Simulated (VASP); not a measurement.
# Ba7Ti8O24 (a cell with a defect) in VASP: relaxation of the atoms with PBE+D3(BJ)

Aim: the relaxation of the atoms of Ba7Ti8O24 (a cell with a defect) with PBE+D3(BJ).

Program: VASP 6.6.1. These are calculated values, not measurements. Logs are shortened: lines on timing, memory, paths and dates and some standing lists are left out, and cuts for length are marked.

### Step 1. The cell of the first run

The cell holds a defect, 39 atoms: a = 8.071 Å, b = 8.071 Å, c = 8.071 Å, α = 90.00°, β = 90.00°, γ = 90.00°.

### Step 2. Relaxation of the atoms, PBE+D3(BJ)

Contents of INCAR:

```
PREC     = Accurate       # precision mode
ENCUT    = 520            # plane-wave cutoff, eV
EDIFF    = 1E-7           # SCF threshold, eV
ISMEAR   = 0              # smearing method
SIGMA    = 0.05           # smearing width, eV
LREAL    = Auto         
LASPH    = T              # aspherical terms in the spheres
NELM     = 60             # most SCF steps
ALGO     = Normal         # electronic algorithm
ISIF     = 2              # what is computed and relaxed
LWAVE    = F              # write WAVECAR
LCHARG   = F              # write CHGCAR
GGA      = PE             # functional
IVDW     = 12             # dispersion correction
IBRION   = 2              # ionic algorithm
NSW      = 80             # ionic steps
EDIFFG   = -0.03          # ionic threshold
LUSENCCL = F
```

Contents of KPOINTS:

```
regular mesh
0
Gamma
  2 2 2
```

Contents of POSCAR:

```
Ba7Ti8O24
1.0
    8.0708400000      0.0000000000      0.0000000000
    0.0000000000      8.0708400000      0.0000000000
    0.0000000000      0.0000000000      8.0708400000
Ba Ti O
7 8 24
Direct
    0.0000000000      0.0000000000      0.0000000000
    0.5000000000      0.0000000000      0.5000000000
    0.0000000000      0.5000000000      0.0000000000
    0.0000000000      0.5000000000      0.5000000000
    0.5000000000      0.0000000000      0.0000000000
    0.5000000000      0.5000000000      0.0000000000
    0.5000000000      0.5000000000      0.5000000000
    0.2500000000      0.2500000000      0.2500000000
    0.2500000000      0.2500000000      0.7500000000
    0.2500000000      0.7500000000      0.2500000000
    0.2500000000      0.7500000000      0.7500000000
    0.7500000000      0.2500000000      0.2500000000
    0.7500000000      0.2500000000      0.7500000000
    0.7500000000      0.7500000000      0.2500000000
    0.7500000000      0.7500000000      0.7500000000
    0.2500000000      0.2500000000      0.0000000000
    0.0000000000      0.2500000000      0.2500000000
    0.2500000000      0.0000000000      0.2500000000
    0.2500000000      0.2500000000      0.5000000000
    0.0000000000      0.2500000000      0.7500000000
    0.2500000000      0.0000000000      0.7500000000
    0.2500000000      0.7500000000      0.0000000000
    0.0000000000      0.7500000000      0.2500000000
    0.2500000000      0.5000000000      0.2500000000
    0.2500000000      0.7500000000      0.5000000000
    0.0000000000      0.7500000000      0.7500000000
    0.2500000000      0.5000000000      0.7500000000
    0.7500000000      0.2500000000      0.0000000000
    0.5000000000      0.2500000000      0.2500000000
    0.7500000000      0.0000000000      0.2500000000
    0.7500000000      0.2500000000      0.5000000000
    0.5000000000      0.2500000000      0.7500000000
    0.7500000000      0.0000000000      0.7500000000
    0.7500000000      0.7500000000      0.0000000000
    0.5000000000      0.7500000000      0.2500000000
    0.7500000000      0.5000000000      0.2500000000
    0.7500000000      0.7500000000      0.5000000000
    0.5000000000      0.7500000000      0.7500000000
    0.7500000000      0.5000000000      0.7500000000
```

Potentials or basis: VASP PAW PBE potentials, release 64 (Ba_sv, Ti_sv, O).

Command:

```sh
cat potpaw_PBE.64/Ba_sv/POTCAR potpaw_PBE.64/Ti_sv/POTCAR potpaw_PBE.64/O/POTCAR > POTCAR
mpirun -np 1 vasp_std > vasp.out
```

OUTCAR:

```text
PREC = Accurate
   ENCUT = 520
   EDIFF = 1E-7
   ISMEAR = 0
   LREAL = Auto
   LASPH = T
   NELM = 60
   ISIF = 2
   GGA = PE
   IVDW = 12
   IBRION = 2
   NSW = 80
   EDIFFG = -0.03
 IVDW          = 12

 ion  position               nearest neighbor table
   1  0.000  0.000  0.000-  16 2.85  17 2.85  18 2.85  20 2.85  21 2.85  22 2.85  23 2.85  26 2.85
                            28 2.85  30 2.85  33 2.85  34 2.85  12 3.49  13 3.49  14 3.49  15 3.49
   2  0.500  0.000  0.500-  18 2.85  19 2.85  21 2.85  25 2.85  29 2.85  30 2.85  31 2.85  32 2.85
                            33 2.85  35 2.85  37 2.85  38 2.85  12 3.49  13 3.49  14 3.49  15 3.49
   3  0.000  0.500  0.000-  16 2.85  17 2.85  20 2.85  22 2.85  23 2.85  24 2.85  26 2.85  27 2.85
                            28 2.85  34 2.85  36 2.85  39 2.85  12 3.49  13 3.49  14 3.49  15 3.49
   4  0.000  0.500  0.500-  17 2.85  19 2.85  20 2.85  23 2.85  24 2.85  25 2.85  26 2.85  27 2.85
                            31 2.85  36 2.85  37 2.85  39 2.85  12 3.49  13 3.49  14 3.49  15 3.49
   5  0.500  0.000  0.000-  16 2.85  18 2.85  21 2.85  22 2.85  28 2.85  29 2.85  30 2.85  32 2.85
                            33 2.85  34 2.85  35 2.85  38 2.85  12 3.49  13 3.49  14 3.49  15 3.49
   6  0.500  0.500  0.000-  16 2.85  22 2.85  24 2.85  27 2.85  28 2.85  29 2.85  32 2.85  34 2.85
                            35 2.85  36 2.85  38 2.85  39 2.85  12 3.49  13 3.49  14 3.49  15 3.49
   7  0.500  0.500  0.500-  19 2.85  24 2.85  25 2.85  27 2.85  29 2.85  31 2.85  32 2.85  35 2.85
                            36 2.85  37 2.85  38 2.85  39 2.85  12 3.49  13 3.49  14 3.49  15 3.49
   8  0.250  0.250  0.250-  16 2.02  17 2.02  18 2.02  19 2.02  24 2.02  29 2.02   7 3.49   1 3.49
                             2 3.49   3 3.49   4 3.49   5 3.49   6 3.49
   9  0.250  0.250  0.750-  16 2.02  19 2.02  20 2.02  21 2.02  27 2.02  32 2.02   7 3.49   1 3.49
[... 23 lines left out ...]
  26  0.000  0.750  0.750-  11 2.02  15 2.02   4 2.85   1 2.85   3 2.85
  27  0.250  0.500  0.750-   9 2.02  11 2.02   6 2.85   7 2.85   3 2.85   4 2.85
  28  0.750  0.250  0.000-  12 2.02  13 2.02   5 2.85   6 2.85   1 2.85   3 2.85
  29  0.500  0.250  0.250-   8 2.02  12 2.02   6 2.85   7 2.85   2 2.85   5 2.85
  30  0.750  0.000  0.250-  12 2.02  14 2.02   5 2.85   1 2.85   2 2.85
  31  0.750  0.250  0.500-  12 2.02  13 2.02   7 2.85   2 2.85   4 2.85
  32  0.500  0.250  0.750-   9 2.02  13 2.02   6 2.85   7 2.85   2 2.85   5 2.85
  33  0.750  0.000  0.750-  13 2.02  15 2.02   5 2.85   1 2.85   2 2.85
  34  0.750  0.750  0.000-  14 2.02  15 2.02   5 2.85   6 2.85   1 2.85   3 2.85
  35  0.500  0.750  0.250-  10 2.02  14 2.02   6 2.85   7 2.85   2 2.85   5 2.85
  36  0.750  0.500  0.250-  12 2.02  14 2.02   6 2.85   7 2.85   3 2.85   4 2.85
  37  0.750  0.750  0.500-  14 2.02  15 2.02   7 2.85   2 2.85   4 2.85
  38  0.500  0.750  0.750-  11 2.02  15 2.02   6 2.85   7 2.85   2 2.85   5 2.85
  39  0.750  0.500  0.750-  13 2.02  15 2.02   6 2.85   7 2.85   3 2.85   4 2.85

  LATTYP: Found a simple cubic cell.
 ALAT       =     8.0708400000

  Lattice vectors:

 A1 = (   8.0708400000,   0.0000000000,   0.0000000000)
 A2 = (   0.0000000000,   8.0708400000,   0.0000000000)
 A3 = (   0.0000000000,   0.0000000000,   8.0708400000)

Analysis of symmetry for initial positions (statically):
=====================================================================
 Subroutine PRICEL returns:
 Original cell was already a primitive cell.

 Routine SETGRP: Setting up the symmetry group for a
 simple cubic supercell.

 Subroutine GETGRP returns: Found 48 space group operations
[... 171 lines left out ...]
   NELM   =     60;   NELMIN=  2; NELMDL= -5     # of ELM steps
   EDIFF  = 0.1E-06   stopping-criterion for ELM
   LREAL  =      T    real-space projection
   EDIFFG = -.3E-01   stopping-criterion for IOM
   NSW    =     80    number of steps for IOM
   IBRION =      2    ionic relax: 0-MD 1-quasi-New 2-CG
   NFREE  =      1    steps in history (QN), initial steepest desc. (CG)
   ISIF   =      2    stress and relaxation
   ISYM   =      2    0-nonsym 1-usesym 2-fastsym
   POTIM  = 0.5000    time-step for ionic-motion
   TEBEG  =    0.0;   TEEND  =   0.0 temperature during run
   PSTRESS=    0.0 pullay stress
   NELECT =     310.0000    total number of electrons
   NUPDOWN=      -1.0000    fix difference up-down
   EMIN   =  10.00;   EMAX   =-10.00  energy-range for DOS
   EFERMI =   0.00;   METHOD = LEGACY
   ISMEAR =     0;   SIGMA  =   0.05  broadening in eV -4-tet -1-fermi 0-gaus
   EFERMI_NEDOS =   21; number of points for ismear=-14 and -15
   IALGO  =     38    algorithm
   IMIX   =      4    mixing-type and parameters
     AMIX     =   0.40;   BMIX     =  1.00
     AMIX_MAG =   1.60;   BMIX_MAG =  1.00
  volume/ion in A,a.u.               =      13.48        90.97
  Fermi-wavevector in a.u.,A,eV,Ry     =   1.372809  2.594232 25.641587  1.884603
  Thomas-Fermi vector in A             =   2.498382
   LORBIT       =      0    0 simple, 1 ext, 2 COOP (PROOUT), +10 PAW based schemes
   GGA     = PE    functional components
   LHFCALC =     F    Hartree Fock is set to
   AEXX    =    0.0000 exact exchange contribution
   IVDW    =    12    specifies the selected vdW correction
   LEPSILON=     F    determine dielectric tensor
   LRPA    =     F    only Hartree local field effects (RPA)
 conjugate gradient relaxation of ions
 non-spin polarized calculation
 Gauss-broadening in eV      SIGMA  =   0.05
  energy-cutoff  :      520.00
  volume of cell :      525.72
 maximum number of plane-waves:     14328
   NGX = 31   NGY = 31   NGZ = 31

--------------------------------------- Ionic step        1  -------------------------------------------

 number of electron     309.9999814 magnetization

 Free energy of the ion-electron system (eV)
  ---------------------------------------------------
  ext. energy  EPLUGINS =         0.00000000
  ---------------------------------------------------
  free energy    TOTEN  =      -309.18488592 eV

  energy without entropy =     -309.15845189  energy(sigma->0) =     -309.17166890

------------------------ aborting loop because EDIFF is reached ----------------------------------------

 Edisp (eV)   -9.31422

 E8    (eV) :    -4.1711
[... 299 lines left out ...]
--------------------------------------- Ionic step        5  -------------------------------------------

 number of electron     309.9999887 magnetization

 Free energy of the ion-electron system (eV)
  ---------------------------------------------------
  ext. energy  EPLUGINS =         0.00000000
  ---------------------------------------------------
  free energy    TOTEN  =      -309.71359251 eV

  energy without entropy =     -309.68464498  energy(sigma->0) =     -309.69911874

 E-fermi :   3.0491     XC(G=0): -10.7993

 val. band max:        2.9726560760   @ k =   0.0000   0.0000   0.0000
 cond. band min:       3.0503927374   @ k =   0.0000   0.0000   0.0000
 fundamental gap:      0.0777366614
 Fermi energy:         3.0491283783

 k-point     1 :       0.0000    0.0000    0.0000
  band No.  band energies     occupation
      1     -53.6630      2.00000
      2     -53.6621      2.00000
      3     -53.6621      2.00000
      4     -53.6621      2.00000
      5     -53.6611      2.00000
      6     -53.6611      2.00000
[... 669 lines left out ...]
    166       6.1184      0.00000
    167       6.1184      0.00000
 [bands above 167 left out]

------------------------ aborting loop because EDIFF is reached ----------------------------------------

 Edisp (eV)   -9.31572

 E8    (eV) :    -4.1721
[... 62 lines left out ...]
  FREE ENERGIE OF THE ION-ELECTRON SYSTEM (eV)
  ---------------------------------------------------
  free  energy   TOTEN  =      -319.0293140269 eV

  energy  without entropy=     -319.0003664984  energy(sigma->0) =     -319.01484026

 reached required accuracy - stopping structural energy minimisation
```

Run time: 11 min. Hardware: 1 × NVIDIA H100 80GB with 1 thread of Intel Xeon Platinum 8481C at 2.70GHz (Sapphire Rapids), shared host; peak memory 1.6 GiB.

Results:

* Free energy: -319.0293 eV
* Energy gained by relaxing: 13.6 meV/atom
* Ionic steps: 5
* Pressure after relaxing: -4.8 GPa
* Largest force after relaxing: 0.018 eV/Å
* Band gap on the k mesh: zero (bands 155 and 156 overlap by 0.48 eV)
* Dispersion energy per atom: -0.239 eV

Forces on the atoms (eV/Å):
```
Ba   0.000  0.000  0.000
Ba   0.000  0.000  0.000
Ba   0.000  0.000  0.000
Ba   0.000  0.000  0.000
Ba   0.000  0.000  0.000
Ba   0.000  0.000  0.000
Ba   0.000  0.000  0.000
Ti  -0.011 -0.011  0.011
Ti  -0.011 -0.011 -0.011
Ti  -0.011  0.011  0.011
Ti  -0.011  0.011 -0.011
Ti   0.011 -0.011  0.011
Ti   0.011 -0.011 -0.011
Ti   0.011  0.011  0.011
Ti   0.011  0.011 -0.011
O   -0.005 -0.005  0.000
O    0.000 -0.009  0.009
O   -0.009  0.000  0.009
O   -0.009 -0.009  0.000
O    0.000 -0.009 -0.009
O   -0.009  0.000 -0.009
O   -0.005  0.005  0.000
O    0.000  0.009  0.009
O   -0.005  0.000  0.005
O   -0.009  0.009  0.000
O    0.000  0.009 -0.009
O   -0.005  0.000 -0.005
O    0.005 -0.005  0.000
O    0.000 -0.005  0.005
O    0.009  0.000  0.009
O    0.009 -0.009  0.000
O    0.000 -0.005 -0.005
O    0.009  0.000 -0.009
O    0.005  0.005  0.000
O    0.000  0.005  0.005
O    0.005  0.000  0.005
O    0.009  0.009  0.000
O    0.000  0.005 -0.005
O    0.005  0.000 -0.005
```

Step by step:
```tsv
step	energy change (eV)	largest force (eV/Å)	pressure (GPa)
1	0.0000	1.4706	-5.05
2	-0.5118	0.1740	-4.85
3	-0.5118	0.1768	-4.86
4	-0.5270	0.0767	-4.83
5	-0.5302	0.0183	-4.79
```

Final structure:
```cif
data_structure
_symmetry_space_group_name_H-M 'P 1'
_symmetry_Int_Tables_number 1
_cell_length_a 8.0708
_cell_length_b 8.0708
_cell_length_c 8.0708
_cell_angle_alpha 90.000
_cell_angle_beta 90.000
_cell_angle_gamma 90.000
_cell_volume 525.72
loop_
_atom_site_label
_atom_site_type_symbol
_atom_site_fract_x
_atom_site_fract_y
_atom_site_fract_z
_atom_site_occupancy
Ba1 Ba 0.00000 0.00000 0.00000 1
Ba2 Ba 0.50000 0.00000 0.50000 1
Ba3 Ba 0.00000 0.50000 0.00000 1
Ba4 Ba 0.00000 0.50000 0.50000 1
Ba5 Ba 0.50000 0.00000 0.00000 1
Ba6 Ba 0.50000 0.50000 0.00000 1
Ba7 Ba 0.50000 0.50000 0.50000 1
Ti1 Ti 0.24480 0.24480 0.25520 1
Ti2 Ti 0.24480 0.24480 0.74480 1
Ti3 Ti 0.24480 0.75520 0.25520 1
Ti4 Ti 0.24480 0.75520 0.74480 1
Ti5 Ti 0.75520 0.24480 0.25520 1
Ti6 Ti 0.75520 0.24480 0.74480 1
Ti7 Ti 0.75520 0.75520 0.25520 1
Ti8 Ti 0.75520 0.75520 0.74480 1
O1 O 0.24927 0.24927 0.00000 1
O2 O 0.00000 0.25293 0.24707 1
O3 O 0.25293 0.00000 0.24707 1
O4 O 0.25293 0.25293 0.50000 1
O5 O 0.00000 0.25293 0.75293 1
O6 O 0.25293 0.00000 0.75293 1
O7 O 0.24927 0.75073 0.00000 1
O8 O 0.00000 0.74707 0.24707 1
O9 O 0.24927 0.50000 0.25073 1
O10 O 0.25293 0.74707 0.50000 1
O11 O 0.00000 0.74707 0.75293 1
O12 O 0.24927 0.50000 0.74927 1
O13 O 0.75073 0.24927 0.00000 1
O14 O 0.50000 0.24927 0.25073 1
O15 O 0.74707 0.00000 0.24707 1
O16 O 0.74707 0.25293 0.50000 1
O17 O 0.50000 0.24927 0.74927 1
O18 O 0.74707 0.00000 0.75293 1
O19 O 0.75073 0.75073 0.00000 1
O20 O 0.50000 0.75073 0.25073 1
O21 O 0.75073 0.50000 0.25073 1
O22 O 0.74707 0.74707 0.50000 1
O23 O 0.50000 0.75073 0.74927 1
O24 O 0.75073 0.50000 0.74927 1
```

Levels at points of the mesh, in eV from the Fermi level:
```tsv
k point	band 153	band 154	band 155	band 156	band 157	band 158
(0.00, 0.00, 0.00)	0.00	0.06	0.06	0.06	1.86	1.86
(0.50, 0.00, 0.00)	-0.35	-0.35	0.01	0.02	1.91	1.92
(0.50, 0.50, 0.00)	-0.39	-0.37	-0.37	-0.33	2.59	2.60
(0.50, 0.50, 0.50)	-0.44	-0.43	-0.43	-0.43	2.94	2.94
```

Caveat: the k points lie up to 0.39 Å⁻¹ apart; spin-orbit coupling is left out, which moves the levels of the heavy elements; semilocal functionals often make such compounds metallic where correlation or magnetic order opens a gap, which also shifts bond lengths.

The gap in the log of VASP goes by the Fermi energy; the results here count the filled bands.